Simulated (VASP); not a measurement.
# BAs (Fd-3m) in VASP: further runs

The runs below take BAs through single point, relaxation of cell and atoms, with PBE.

Program: VASP 6.6.1. These are calculated values, not measurements. Logs are shortened: lines on timing, memory, paths and dates and some standing lists are left out, and cuts for length are marked.

### Step 1. The cell of the first run

Symmetry: Fd-3m, No. 227, cubic system. The conventional cell has a = 5.998 Å, b = 5.998 Å, c = 5.998 Å, α = 90.00°, β = 90.00°, γ = 90.00°. Within 3.4 Å of B (site symmetry -43m) lie 4 B at 2.60 Å and 10 As at 2.60 to 3.00 Å. Within 3.4 Å of As (site symmetry -43m) lie 10 B at 2.60 to 3.00 Å and 4 As at 2.60 Å.

### Step 2. Single point, PBE

Input file INCAR:

```
SYSTEM = BAs
ALGO     = Normal         ! electronic algorithm
EDIFF    = 1E-6           ! SCF threshold, eV
ENCUT    = 520            ! plane-wave cutoff, eV
GGA      = PE             ! functional
ISIF     = 2              ! what is computed and relaxed
ISMEAR   = 0              ! smearing method
LASPH    = .True.         ! aspherical terms in the spheres
LCHARG   = .False.        ! write CHGCAR
LREAL    = .False.        ! projectors in reciprocal space
LWAVE    = .False.        ! write WAVECAR
NBANDS   = 16             ! bands
NELM     = 100            ! most SCF steps
PREC     = Accurate       ! precision mode
SIGMA    = 0.1            ! smearing width, eV
```

Input file KPOINTS:

```
k-points
0
Gamma
  14 14 14
  0 0 0
```

Input file POSCAR:

```
BAs
1.0
    0.0000000000      2.9987570572      2.9987570572
    2.9987570572      0.0000000000      2.9987570572
    2.9987570572      2.9987570572      0.0000000000
B As
2 2
Direct
    0.0000000000      0.0000000000      0.0000000000
    0.2500000000      0.2500000000      0.2500000000
    0.5000000000      0.5000000000      0.5000000000
    0.7500000000      0.7500000000      0.7500000000
```

Potentials or basis: VASP PAW PBE potentials, release 64 (B, As).

Command:

```sh
$ cat potpaw_PBE.64/B/POTCAR potpaw_PBE.64/As/POTCAR > POTCAR
$ mpirun -np 1 vasp_std > vasp.out
```

OUTCAR:

```text
SYSTEM = BAs
   EDIFF = 1E-6
   ENCUT = 520
   GGA = PE
   ISIF = 2
   ISMEAR = 0
   LASPH = .True.
   LREAL = .False.
   NELM = 100
   PREC = Accurate

 ion  position               nearest neighbor table
   1  0.000  0.000  0.000-
   2  0.250  0.250  0.250-
   3  0.500  0.500  0.500-   4 2.60   4 2.60   4 2.60   4 2.60
   4  0.750  0.750  0.750-   3 2.60   3 2.60   3 2.60   3 2.60

  LATTYP: Found a face centered cubic cell.
 ALAT       =     5.9975141144

  Lattice vectors:

 A1 = (   0.0000000000,   2.9987570572,   2.9987570572)
 A2 = (   2.9987570572,   0.0000000000,   2.9987570572)
 A3 = (   2.9987570572,   2.9987570572,   0.0000000000)

Analysis of symmetry for initial positions (statically):
=====================================================================
 Subroutine PRICEL returns:
 Original cell was already a primitive cell.

 Routine SETGRP: Setting up the symmetry group for a
 face centered cubic supercell.

 Subroutine GETGRP returns: Found 48 space group operations
 (whereof 24 operations were pure point group operations)
 out of a pool of 48 trial point group operations.

The static configuration has the point symmetry T_d .
 The point group associated with its full space group is O_h .

Analysis of symmetry for dynamics (positions and initial velocities):
=====================================================================
 Subroutine PRICEL returns:
 Original cell was already a primitive cell.

 Routine SETGRP: Setting up the symmetry group for a
 face centered cubic supercell.

 Subroutine GETGRP returns: Found 48 space group operations
 (whereof 24 operations were pure point group operations)
 out of a pool of 48 trial point group operations.

The dynamic configuration has the point symmetry T_d .
 The point group associated with its full space group is O_h .

 Subroutine INISYM returns: Found 48 space group operations
 (whereof 24 operations are pure point group operations),
 and found     1 'primitive' translations

----------------------------------------------------------------------------------------

                                     Primitive cell

  volume of cell :      53.9329

  direct lattice vectors                    reciprocal lattice vectors
     0.000000000  2.998757057  2.998757057    -0.166735748  0.166735748  0.166735748
     2.998757057  0.000000000  2.998757057     0.166735748 -0.166735748  0.166735748
     2.998757057  2.998757057  0.000000000     0.166735748  0.166735748 -0.166735748

  length of vectors
     4.240882901  4.240882901  4.240882901     0.288794786  0.288794786  0.288794786

  position of ions in fractional coordinates (direct lattice)
     0.000000000  0.000000000  0.000000000
     0.250000000  0.250000000  0.250000000
     0.500000000  0.500000000  0.500000000
     0.750000000  0.750000000  0.750000000

  ion indices of the primitive-cell ions
   primitive index   ion index
                 1           1
                 2           2
                 3           3
                 4           4

----------------------------------------------------------------------------------------

 KPOINTS: k-points

Automatic generation of k-mesh.
 Grid dimensions read from file:
 generate k-points for:   14   14   14

 Generating k-lattice:

  Cartesian coordinates                     Fractional coordinates (reciprocal lattice)
    -0.011909696  0.011909696  0.011909696     0.071428571  0.000000000  0.000000000
     0.011909696 -0.011909696  0.011909696     0.000000000  0.071428571  0.000000000
     0.011909696  0.011909696 -0.011909696     0.000000000  0.000000000  0.071428571

  Length of vectors
     0.020628199  0.020628199  0.020628199

  Shift w.r.t. Gamma in fractional coordinates (k-lattice)
     0.000000000  0.000000000  0.000000000

 Subroutine IBZKPT returns following result:
 ===========================================

 Found    104 irreducible k-points:

 Following reciprocal coordinates:
            Coordinates               Weight
  0.000000  0.000000  0.000000      1.000000
  0.071429  0.000000  0.000000      8.000000
  0.142857  0.000000  0.000000      8.000000
  0.214286  0.000000  0.000000      8.000000
  0.285714  0.000000  0.000000      8.000000
  0.357143  0.000000  0.000000      8.000000
[... 16 lines left out ...]
  0.214286  0.142857  0.000000     24.000000
  0.285714  0.142857  0.000000     24.000000
 [... further k-points ...]
   k-points           NKPTS =    104   k-points in BZ     NKDIM =    104   number of bands    NBANDS=     16
   number of dos      NEDOS =    301   number of ions     NIONS =      4
   total plane-waves  NPLWV =  32768
   dimension x,y,z NGX =    32 NGY =   32 NGZ =   32
   dimension x,y,z NGXF=    64 NGYF=   64 NGZF=   64
   ions per type =               2   2
   NGX,Y,Z   is equivalent  to a cutoff of  12.54, 12.54, 12.54 a.u.
   NGXF,Y,Z  is equivalent  to a cutoff of  25.09, 25.09, 25.09 a.u.
 SYSTEM =  BAs
   PREC   = accura    normal or accurate (medium, high low for compatibility)
   ISTART =      0    job   : 0-new  1-cont  2-samecut
   ICHARG =      2    charge: 1-file 2-atom 10-const
   ISPIN  =      1    spin polarized calculation?
   LNONCOLLINEAR =      F non collinear calculations
   LSORBIT =      F    spin-orbit coupling
   LASPH  =      T    aspherical Exc in radial PAW
   ENCUT  =  520.0 eV  38.22 Ry    6.18 a.u.   7.89  7.89  7.89*2*pi/ulx,y,z
   NELM   =    100;   NELMIN=  2; NELMDL= -5     # of ELM steps
   EDIFF  = 0.1E-05   stopping-criterion for ELM
   LREAL  =      F    real-space projection
   EDIFFG = 0.1E-04   stopping-criterion for IOM
   NSW    =      0    number of steps for IOM
   IBRION =     -1    ionic relax: 0-MD 1-quasi-New 2-CG
   NFREE  =      0    steps in history (QN), initial steepest desc. (CG)
   ISIF   =      2    stress and relaxation
   ISYM   =      2    0-nonsym 1-usesym 2-fastsym
   POTIM  = 0.5000    time-step for ionic-motion
   TEBEG  =    0.0;   TEEND  =   0.0 temperature during run
   PSTRESS=    0.0 pullay stress
   NELECT =      16.0000    total number of electrons
   NUPDOWN=      -1.0000    fix difference up-down
   EMIN   =  10.00;   EMAX   =-10.00  energy-range for DOS
   EFERMI =   0.00;   METHOD = LEGACY
   ISMEAR =     0;   SIGMA  =   0.10  broadening in eV -4-tet -1-fermi 0-gaus
   EFERMI_NEDOS =   21; number of points for ismear=-14 and -15
   IALGO  =     38    algorithm
   IMIX   =      4    mixing-type and parameters
     AMIX     =   0.40;   BMIX     =  1.00
     AMIX_MAG =   1.60;   BMIX_MAG =  1.00
  volume/ion in A,a.u.               =      13.48        90.99
  Fermi-wavevector in a.u.,A,eV,Ry     =   1.091851  2.063300 16.220043  1.192140
  Thomas-Fermi vector in A             =   2.228105
   LORBIT       =      0    0 simple, 1 ext, 2 COOP (PROOUT), +10 PAW based schemes
   GGA     = PE    functional components
   LHFCALC =     F    Hartree Fock is set to
   AEXX    =    0.0000 exact exchange contribution
   IVDW    =     0    specifies the selected vdW correction
   LEPSILON=     F    determine dielectric tensor
   LRPA    =     F    only Hartree local field effects (RPA)
 non-spin polarized calculation
 Gauss-broadening in eV      SIGMA  =   0.10
  energy-cutoff  :      520.00
  volume of cell :       53.93
 maximum number of plane-waves:      1468
   NGX = 15   NGY = 15   NGZ = 15

 number of electron      16.0000001 magnetization

 Free energy of the ion-electron system (eV)
  ---------------------------------------------------
  ext. energy  EPLUGINS =         0.00000000
  ---------------------------------------------------
  free energy    TOTEN  =       -15.98046361 eV

  energy without entropy =      -15.97079023  energy(sigma->0) =      -15.97562692

 E-fermi :   6.5508     XC(G=0): -11.1403

 val. band max:        6.5474700442   @ k =  -0.4286   0.2143   0.0714
 cond. band min:       6.5669699575   @ k =   0.2143   0.0000   0.0000
 fundamental gap:      0.0194999133
 Fermi energy:         6.5508118420

 k-point     1 :       0.0000    0.0000    0.0000
  band No.  band energies     occupation
      1      -9.0248      2.00000
      2       0.0679      2.00000
      3       2.1170      2.00000
      4       3.5633      2.00000
      5       3.5633      2.00000
      6       3.5633      2.00000
[... 8 lines left out ...]
     15      12.1961      0.00000
     16      14.9618      0.00000

 k-point     2 :       0.0714    0.0000    0.0000
  band No.  band energies     occupation
      1      -8.9698      2.00000
      2      -0.1745      2.00000
      3       1.7949      2.00000
      4       3.2547      2.00000
      5       3.2947      2.00000
      6       3.2947      2.00000
[... 8 lines left out ...]
     15      12.4542      0.00000
     16      14.6846      0.00000

 k-point     3 :       0.1429    0.0000    0.0000
  band No.  band energies     occupation
      1      -8.8058      2.00000
      2      -0.8590      2.00000
      3       1.1428      2.00000
      4       2.9269      2.00000
      5       2.9269      2.00000
      6       3.5298      2.00000
[... 8 lines left out ...]
     15      13.1638      0.00000
     16      13.9434      0.00000

 k-point     4 :       0.2143    0.0000    0.0000
  band No.  band energies     occupation
      1      -8.5369      2.00000
      2      -1.8205      2.00000
      3       0.6566      2.00000
      4       2.6288      2.00000
      5       2.6288      2.00000
      6       3.8592      2.00000
[... 8 lines left out ...]
     15      14.1997      0.00000
     16      14.2009      0.00000
[... 324 lines left out ...]
 k-point    22 :       0.1429    0.1429    0.0000
  band No.  band energies     occupation
      1      -8.7316      2.00000
      2      -0.9182      2.00000
      3       1.2117      2.00000
      4       1.9924      2.00000
      5       1.9924      2.00000
      6       3.6281      2.00000
[... 8 lines left out ...]
     15      14.2433      0.00000
     16      14.2697      0.00000

 k-point    23 :       0.2143    0.1429    0.0000
  band No.  band energies     occupation
      1      -8.5322      2.00000
      2      -1.4716      2.00000
      3       0.5647      2.00000
      4       1.6492      2.00000
      5       2.1134      2.00000
      6       3.1727      2.00000
[... 8 lines left out ...]
     15      13.3489      0.00000
     16      13.8450      0.00000

 k-point    24 :       0.2857    0.1429    0.0000
  band No.  band energies     occupation
      1      -8.2305      2.00000
      2      -2.2725      2.00000
      3      -0.0695      2.00000
      4       1.4141      2.00000
      5       2.1488      2.00000
      6       3.3398      2.00000
[... 8 lines left out ...]
     15      13.2049      0.00000
     16      13.7932      0.00000

 [... further k-points ...]

------------------------ aborting loop because EDIFF is reached ----------------------------------------

  FORCE on cell =-STRESS in cart. coord.  units (eV):
  Direction    XX          YY          ZZ          XY          YZ          ZX
  --------------------------------------------------------------------------------------
  -------------------------------------------------------------------------------------
  Total        0.0704111      0.0704111      0.0704111      0.0000000      0.0000000      0.0000000
  in kB        2.0916927      2.0916927      2.0916927      0.0000000      0.0000000      0.0000000
  external PRESSURE =       2.0916927 kB  Pullay stress =       0.0000000 kB

 VOLUME and BASIS-vectors are now :
 -----------------------------------------------------------------------------
  energy-cutoff  :      520.00
  volume of cell :       53.93
      direct lattice vectors                 reciprocal lattice vectors
     0.000000000  2.998757057  2.998757057    -0.166735748  0.166735748  0.166735748
     2.998757057  0.000000000  2.998757057     0.166735748 -0.166735748  0.166735748
     2.998757057  2.998757057  0.000000000     0.166735748  0.166735748 -0.166735748

 POSITION                                       TOTAL-FORCE (eV/Angst)
 -----------------------------------------------------------------------------------
      0.00000      0.00000      0.00000        -0.000000      0.000000      0.000000
      1.49938      1.49938      1.49938         0.000000     -0.000000     -0.000000
      2.99876      2.99876      2.99876         0.000000      0.000000      0.000000
      4.49814      4.49814      4.49814        -0.000000     -0.000000     -0.000000
 -----------------------------------------------------------------------------------
    total drift:                                0.000000     -0.000000      0.000000

  FREE ENERGIE OF THE ION-ELECTRON SYSTEM (eV)
  ---------------------------------------------------
  free  energy   TOTEN  =       -15.9804636126 eV

  energy  without entropy=      -15.9707902333  energy(sigma->0) =      -15.97562692
```

It took 40 s on 1 thread of AMD EPYC 9R45 (Zen 5), shared host; peak memory 0.2 GiB.

Results:

```
Free energy            : -15.9805 eV
Pressure               : 0.2 GPa
Band gap on the k mesh : zero (bands 8 and 9 overlap by 5.12 eV)
```

### Step 3. Relaxation of cell and atoms, PBE

This run uses another cell than the first one, of 13.59 Å³/atom.

Input file INCAR:

```
ALGO = Normal ; EDIFF = 1E-6
EDIFFG = -0.01 ; ENCUT = 600
GGA = PE ; IBRION = 2
ISIF = 3 ; ISMEAR = 0
LASPH = T ; LCHARG = F
LREAL = F ; LWAVE = F
NELM = 60 ; NSW = 100
PREC = Accurate ; SIGMA = 0.1
```

Input file KPOINTS:

```
k-points
0
Gamma
  14 14 14
```

Input file POSCAR:

```
BAs
1.0
    0.0000000000      3.0064140754      3.0064140754
    3.0064140754      0.0000000000      3.0064140754
    3.0064140754      3.0064140754      0.0000000000
B As
2 2
Direct
    0.0000000000      0.0000000000      0.0000000000
    0.2500000000      0.2500000000      0.2500000000
    0.5000000000      0.5000000000      0.5000000000
    0.7500000000      0.7500000000      0.7500000000
```

Potentials or basis: VASP PAW PBE potentials, release 64 (B, As).

Command:

```sh
$ cat potpaw_PBE.64/B/POTCAR potpaw_PBE.64/As/POTCAR > POTCAR
$ mpirun -np 1 vasp_std > vasp.out
```

Run time: 76 s. Hardware: 1 thread of AMD EPYC 9R45 (Zen 5), shared host; peak memory 0.23 GiB.

The run converged. Its results:

* Free energy: -15.9811 eV
* Relaxed volume: 13.50 Å³/atom
* Relaxed cell: a = 4.243 Å, b = 4.243 Å, c = 4.243 Å, α = 60.00°, β = 60.00°, γ = 60.00°
* Space group after relaxing (to 0.1 Å): Fd-3m (No. 227)
* Energy gained by relaxing: 0.1 meV/atom
* Ionic steps: 2
* Pressure after relaxing: 0.1 GPa

Step by step:
| step | energy change (eV) | largest force (eV/Å) | pressure (GPa) | volume (Å³) |
| --- | --- | --- | --- | --- |
| 1 | 0.0000 | 0.0000 | -0.52 | 54.35 |
| 2 | -0.0005 | 0.0000 | 0.07 | 54.00 |

Final structure:
```yaml
crystal:
  lattice:
    - [0.00000, 3.00008, 3.00008]
    - [3.00008, 0.00000, 3.00008]
    - [3.00008, 3.00008, 0.00000]
  atoms:
    - { symbol: B, position: [0.00000, 0.00000, 0.00000] }
    - { symbol: B, position: [0.25000, 0.25000, 0.25000] }
    - { symbol: As, position: [0.50000, 0.50000, 0.50000] }
    - { symbol: As, position: [0.75000, 0.75000, 0.75000] }
```

Levels at points of the mesh, in eV from the Fermi level:
```csv
k point,band 6,band 7,band 8,band 9,band 10,band 11
"(0.00, 0.00, 0.00)",-2.98,-2.38,-2.38,-2.38,-0.40,-0.40
"(0.50, 0.00, 0.00)",-3.48,-2.80,-2.80,1.54,1.59,3.71
"(0.50, 0.50, 0.00)",-6.58,2.73,2.73,2.77,2.77,3.43
```

Caveat: the highest band is partly filled, so the run has too few bands.
